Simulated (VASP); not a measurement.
A run of VASP 6.6.1:

Contents of INCAR:

```
SYSTEM = Ti2Co
ALGO = Normal
EDIFF = 1E-6
ENCUT = 600
GGA_COMPAT = .False.
ISIF = 2
ISMEAR = -1
ISPIN = 2
LASPH = .True.
LCHARG = .False.
LMAXMIX = 4
LORBIT = 11
LREAL = .False.
LWAVE = .False.
MAGMOM = 0 0 0 0 2.5 2.5
NBANDS = 46
NELM = 200
PREC = Accurate
SIGMA = 0.1
```

KPOINTS

```
k-points
0
Gamma
  7 7 7
  0 0 0
```

The input POSCAR:

```
Ti2Co
1.0
    0.0000000000      3.2727614002      3.2727614002
    3.2727614002      0.0000000000      3.2727614002
    3.2727614002      3.2727614002      0.0000000000
Ti Co
4 2
Direct
    0.6250000000      0.6250000000      0.6250000000
    0.1250000000      0.6250000000      0.6250000000
    0.6250000000      0.6250000000      0.1250000000
    0.6250000000      0.1250000000      0.6250000000
    0.0000000000      0.0000000000      0.0000000000
    0.2500000000      0.2500000000      0.2500000000
```

Potentials or basis: VASP PAW LDA potentials, release 64 (Ti_sv, Co).

Launch:

```sh
$ cat potpaw_LDA.64/Ti_sv/POTCAR potpaw_LDA.64/Co/POTCAR > POTCAR
$ mpirun -np 1 vasp_std > vasp.out
```

Hardware: 1 thread of Oxide Virtual Turin-like Processor, with other jobs on the host.

**Question.** How long does it take, and how much memory?

**Answer.** Run time: 6.3 min on 1 thread of Oxide Virtual Turin-like Processor, with other jobs on the host, peak memory 0.25 GiB. Counts: scf iterations 19, k points 20.
